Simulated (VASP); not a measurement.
# InSb3 in VASP: notebook

InSb3 is run at these levels: PBEsol; tasks: single point.

All numbers are computed with VASP 6.6.1; they aren't measurements. Logs are shortened: lines on timing, memory, paths and dates and some standing lists are left out, and cuts for length are marked.

## (1) The cell of the first run

Symmetry: Pm-3m, No. 221, cubic system. The conventional cell has a = 4.758 Å, b = 4.758 Å, c = 4.758 Å, α = 90.00°, β = 90.00°, γ = 90.00°. Sb (site symmetry 4/mmm) has 8 Sb at 3.36 Å and 4 In at 3.36 Å within 4.4 Å. In (site symmetry m-3m) has 12 Sb at 3.36 Å within 4.4 Å.

## (2) Single point, PBEsol

Input file INCAR:

```
SYSTEM = InSb3
ALGO = Normal
EDIFF = 1E-6
ENCUT = 500
GGA = PS
GGA_COMPAT = .FALSE.
ISIF = 2
ISMEAR = 0
LASPH = .TRUE.
LCHARG = .FALSE.
LREAL = .FALSE.
LWAVE = .FALSE.
NBANDS = 22
NELM = 120
PREC = Accurate
SIGMA = 0.02
```

Input file KPOINTS:

```
k-points
0
G
  8 8 8
  0 0 0
```

Input file POSCAR:

```
InSb3
1.0
    4.7578145189      0.0000000000      0.0000000000
    0.0000000000      4.7578145189      0.0000000000
    0.0000000000      0.0000000000      4.7578145189
Sb In
3 1
Direct
    0.5000000000      0.5000000000      0.0000000000
    0.0000000000      0.5000000000      0.5000000000
    0.5000000000      0.0000000000      0.5000000000
    0.0000000000      0.0000000000      0.0000000000
```

Potentials or basis: VASP PAW PBE potentials, release 64 (Sb, In_d).

Command:

```console
cat potpaw_PBE.64/Sb/POTCAR potpaw_PBE.64/In_d/POTCAR > POTCAR
mpirun -np 1 vasp_std > vasp.out
```

OUTCAR:

```text
SYSTEM = InSb3
   EDIFF = 1E-6
   ENCUT = 500
   GGA = PS
   ISIF = 2
   ISMEAR = 0
   LASPH = .TRUE.
   LREAL = .FALSE.
   NELM = 120
   PREC = Accurate

 ion  position               nearest neighbor table
   1  0.500  0.500  0.000-   2 3.36   3 3.36   4 3.36   2 3.36   3 3.36   3 3.36   4 3.36   3 3.36
                             2 3.36   4 3.36   2 3.36   4 3.36
   2  0.000  0.500  0.500-   1 3.36   3 3.36   4 3.36   1 3.36   4 3.36   3 3.36   4 3.36   4 3.36
                             1 3.36   3 3.36   1 3.36   3 3.36
   3  0.500  0.000  0.500-   1 3.36   2 3.36   4 3.36   1 3.36   4 3.36   1 3.36   2 3.36   1 3.36
                             2 3.36   4 3.36   4 3.36   2 3.36
   4  0.000  0.000  0.000-   1 3.36   2 3.36   3 3.36   2 3.36   3 3.36   1 3.36   2 3.36   2 3.36
                             1 3.36   3 3.36   3 3.36   1 3.36

  LATTYP: Found a simple cubic cell.
 ALAT       =     4.7578145189

  Lattice vectors:

 A1 = (   4.7578145189,   0.0000000000,   0.0000000000)
 A2 = (   0.0000000000,   4.7578145189,   0.0000000000)
 A3 = (   0.0000000000,   0.0000000000,   4.7578145189)

Analysis of symmetry for initial positions (statically):
=====================================================================
 Subroutine PRICEL returns:
 Original cell was already a primitive cell.

 Routine SETGRP: Setting up the symmetry group for a
 simple cubic supercell.

 Subroutine GETGRP returns: Found 48 space group operations
 (whereof 48 operations were pure point group operations)
 out of a pool of 48 trial point group operations.

The static configuration has the point symmetry O_h .

Analysis of symmetry for dynamics (positions and initial velocities):
=====================================================================
 Subroutine PRICEL returns:
 Original cell was already a primitive cell.

 Routine SETGRP: Setting up the symmetry group for a
 simple cubic supercell.

 Subroutine GETGRP returns: Found 48 space group operations
 (whereof 48 operations were pure point group operations)
 out of a pool of 48 trial point group operations.

The dynamic configuration has the point symmetry O_h .

 Subroutine INISYM returns: Found 48 space group operations
 (whereof 48 operations are pure point group operations),
 and found     1 'primitive' translations

----------------------------------------------------------------------------------------
[... 96 lines left out ...]
   NELM   =    120;   NELMIN=  2; NELMDL= -5     # of ELM steps
   EDIFF  = 0.1E-05   stopping-criterion for ELM
   LREAL  =      F    real-space projection
   EDIFFG = 0.1E-04   stopping-criterion for IOM
   NSW    =      0    number of steps for IOM
   IBRION =     -1    ionic relax: 0-MD 1-quasi-New 2-CG
   NFREE  =      0    steps in history (QN), initial steepest desc. (CG)
   ISIF   =      2    stress and relaxation
   ISYM   =      2    0-nonsym 1-usesym 2-fastsym
   POTIM  = 0.5000    time-step for ionic-motion
   TEBEG  =    0.0;   TEEND  =   0.0 temperature during run
   PSTRESS=    0.0 pullay stress
   NELECT =      28.0000    total number of electrons
   NUPDOWN=      -1.0000    fix difference up-down
   EMIN   =  10.00;   EMAX   =-10.00  energy-range for DOS
   EFERMI =   0.00;   METHOD = LEGACY
   ISMEAR =     0;   SIGMA  =   0.02  broadening in eV -4-tet -1-fermi 0-gaus
   EFERMI_NEDOS =   21; number of points for ismear=-14 and -15
   IALGO  =     38    algorithm
   IMIX   =      4    mixing-type and parameters
     AMIX     =   0.40;   BMIX     =  1.00
     AMIX_MAG =   1.60;   BMIX_MAG =  1.00
  volume/ion in A,a.u.               =      26.93       181.70
  Fermi-wavevector in a.u.,A,eV,Ry     =   1.044849  1.974477 14.853595  1.091708
  Thomas-Fermi vector in A             =   2.179619
   LORBIT       =      0    0 simple, 1 ext, 2 COOP (PROOUT), +10 PAW based schemes
   GGA     = PS    functional components
   LHFCALC =     F    Hartree Fock is set to
   AEXX    =    0.0000 exact exchange contribution
   IVDW    =     0    specifies the selected vdW correction
   LEPSILON=     F    determine dielectric tensor
   LRPA    =     F    only Hartree local field effects (RPA)
 non-spin polarized calculation
 Gauss-broadening in eV      SIGMA  =   0.02
  energy-cutoff  :      500.00
  volume of cell :      107.70
 maximum number of plane-waves:      2800
 NGX is ok and might be reduce to    36

 number of electron      28.0000020 magnetization

 Free energy of the ion-electron system (eV)
  ---------------------------------------------------
  ext. energy  EPLUGINS =         0.00000000
  ---------------------------------------------------
  free energy    TOTEN  =       -16.04701410 eV

  energy without entropy =      -16.04575403  energy(sigma->0) =      -16.04638406

 E-fermi :   8.0618     XC(G=0): -10.3126

 val. band max:        8.0573824244   @ k =   0.5000   0.3750   0.0000
 cond. band min:       8.0635153356   @ k =   0.5000   0.3750   0.1250
 fundamental gap:      0.0061329112
 Fermi energy:         8.0617920330

 k-point     1 :       0.0000    0.0000    0.0000
  band No.  band energies     occupation
      1      -6.3892      2.00000
      2      -6.3892      2.00000
      3      -6.3701      2.00000
      4      -6.3701      2.00000
      5      -6.3701      2.00000
      6      -4.3392      2.00000
[... 589 lines left out ...]
     21      13.2254      0.00000
     22      15.6515      0.00000

 [... further k-points ...]

------------------------ aborting loop because EDIFF is reached ----------------------------------------

  FORCE on cell =-STRESS in cart. coord.  units (eV):
  Direction    XX          YY          ZZ          XY          YZ          ZX
  --------------------------------------------------------------------------------------
  -------------------------------------------------------------------------------------
  Total       -0.6562962     -0.6562962     -0.6562962     -0.0000000     -0.0000000     -0.0000000
  in kB       -9.7631048     -9.7631048     -9.7631048     -0.0000000     -0.0000000     -0.0000000
  external PRESSURE =      -9.7631048 kB  Pullay stress =       0.0000000 kB

 VOLUME and BASIS-vectors are now :
 -----------------------------------------------------------------------------
  energy-cutoff  :      500.00
  volume of cell :      107.70
      direct lattice vectors                 reciprocal lattice vectors
     4.757814519  0.000000000  0.000000000     0.210180535  0.000000000  0.000000000
     0.000000000  4.757814519  0.000000000     0.000000000  0.210180535  0.000000000
     0.000000000  0.000000000  4.757814519     0.000000000  0.000000000  0.210180535

 POSITION                                       TOTAL-FORCE (eV/Angst)
 -----------------------------------------------------------------------------------
      2.37891      2.37891      0.00000         0.000000      0.000000      0.000000
      0.00000      2.37891      2.37891         0.000000      0.000000      0.000000
      2.37891      0.00000      2.37891         0.000000      0.000000      0.000000
      0.00000      0.00000      0.00000         0.000000      0.000000      0.000000
 -----------------------------------------------------------------------------------
    total drift:                                0.000000     -0.000000     -0.000000

  FREE ENERGIE OF THE ION-ELECTRON SYSTEM (eV)
  ---------------------------------------------------
  free  energy   TOTEN  =       -16.0470141015 eV

  energy  without entropy=      -16.0457540272  energy(sigma->0) =      -16.04638406
```

stdout:

```text
POSCAR found type information on POSCAR SbIn
 POSCAR found :  2 types and       4 ions
 scaLAPACK will be used
 -----------------------------------------------------------------------------
|                                                                             |
|                                                                             |
|     You enforced a specific xc type in the INCAR file but a different       |
|     I HOPE YOU KNOW WHAT YOU ARE DOING!                                     |
|                                                                             |
 -----------------------------------------------------------------------------

 LDA part: xc-table for (Slater+PW92), standard interpolation
 POSCAR, INCAR and KPOINTS ok, starting setup
 FFT: planning ... GRIDC
 FFT: planning ... GRID_SOFT
 FFT: planning ... GRID
 WAVECAR not read
 entering main loop
```

Run time: 69 s. Hardware: 1 thread of Intel Xeon (Emerald Rapids), shared host; peak memory 0.24 GiB.

Results:

```
Free energy            : -16.0470 eV
Pressure               : -1.0 GPa
Band gap on the k mesh : zero (bands 14 and 15 overlap by 4.79 eV)
```

Caveat: the PAW data sets were made with another functional, which shifts forces and pressure a little; spin-orbit coupling is left out, which moves the levels of the heavy elements.

(Continued in part 2 of 2.)

The gap in the log of VASP goes by the Fermi energy; the results here count the filled bands.